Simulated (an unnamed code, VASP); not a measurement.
Ga27As26H: VASP beside the unnamed code

```
Ga H As
1.0
     0.00000    8.48055    8.48055
     8.48055    0.00000    8.48055
     8.48055    8.48055    0.00000
Ga H As
27 1 26
Direct
  0.99301 0.01158 0.01148
  0.99300 0.01160 0.31726
  0.00261 0.00028 0.66523
  0.99309 0.31734 0.01147
  0.99575 0.33400 0.33383
  0.99575 0.33399 0.66978
  0.00266 0.66542 0.00009
  0.99576 0.66986 0.33387
  0.00267 0.66541 0.66518
  0.34974 0.99434 0.99462
  0.33085 0.00097 0.33123
  0.33086 0.00097 0.67028
  0.33086 0.33127 0.00091
  0.32353 0.33661 0.33661
  0.33086 0.33127 0.67031
  0.33099 0.67023 0.00092
  0.33098 0.67024 0.33122
  0.33308 0.66680 0.66674
  0.67306 0.99839 0.99833
  0.65450 0.00338 0.33774
  0.67307 0.99838 0.66358
  0.65456 0.33772 0.00333
  0.65455 0.33772 0.33775
  0.66446 0.33400 0.66745
  0.67334 0.66344 0.99828
  0.66449 0.66750 0.33393
  0.66449 0.66750 0.66744
  0.19298 0.04628 0.04703
  0.08055 0.08420 0.40998
  0.08056 0.08418 0.75862
  0.08056 0.41018 0.08404
  0.07424 0.41978 0.41968
  0.08055 0.41018 0.75859
  0.08065 0.75871 0.08406
  0.08065 0.75873 0.40992
  0.08392 0.74993 0.74975
  0.42506 0.08187 0.08183
  0.40466 0.08639 0.42115
  0.42507 0.08187 0.74458
  0.40471 0.42111 0.08637
  0.40471 0.42112 0.42117
  0.41449 0.41661 0.75113
  0.42541 0.74427 0.08184
  0.41451 0.75118 0.41654
  0.41451 0.75117 0.75113
  0.74333 0.08840 0.08840
  0.74333 0.08840 0.41323
  0.75347 0.08345 0.74822
  0.74343 0.41312 0.08841
  0.74509 0.41766 0.41760
  0.74509 0.41765 0.75302
  0.75353 0.74828 0.08337
  0.74510 0.75306 0.41759
  0.75353 0.74827 0.74818
```

Alike in both runs: task single point; functional PBE; k mesh 1 × 1 × 1; occupations gaussian, width 0.05 eV; collinear spin.

|  | VASP | unnamed code |
| --- | --- | --- |
| version | VASP 6.6.1 | unnamed code |
| potentials or method | VASP PAW PBE potentials, release 64 (Ga_d, H, As) | scalar-relativistic, plane waves, PAW |
| plane-wave cutoff (eV) | 520 | 420 |
| valence electrons in the cell | 482 | 742 |

|  | VASP | unnamed code | unnamed code less VASP |
| --- | --- | --- | --- |
| gap on the k mesh at the Fermi level (eV) | 0.52 | 0.52 | 0.000 |
| rms of the force components (eV/Å) | 0.004 | 0.004 | -0.0009 |

Atom by atom the forces differ by 0.006 eV/Å (rms over components). VASP's potentials hold 482 valence electrons a cell and the unnamed code's 742, so a difference there can come from the potentials and not from the codes. The unnamed code's warnings: stability check not made.

Time and hardware:

|  | VASP | unnamed code |
| --- | --- | --- |
| wall time | not given | 58 s |
| run on | 1 core | 8 threads |
| processor | Intel Xeon 8259CL | Arm Neoverse N1 |
| launch command | `mpirun -np 1 vasp_gam > vasp.out` | `dft run input.yaml --threads 8 --pin off --max-ram 16384MiB --backend cpu --events-out ev --progress --plain --runs-dir out` |

Each run was timed once on a shared host, so it is rough. A run may also have computed things that aren't shown. The unnamed code was a development build.
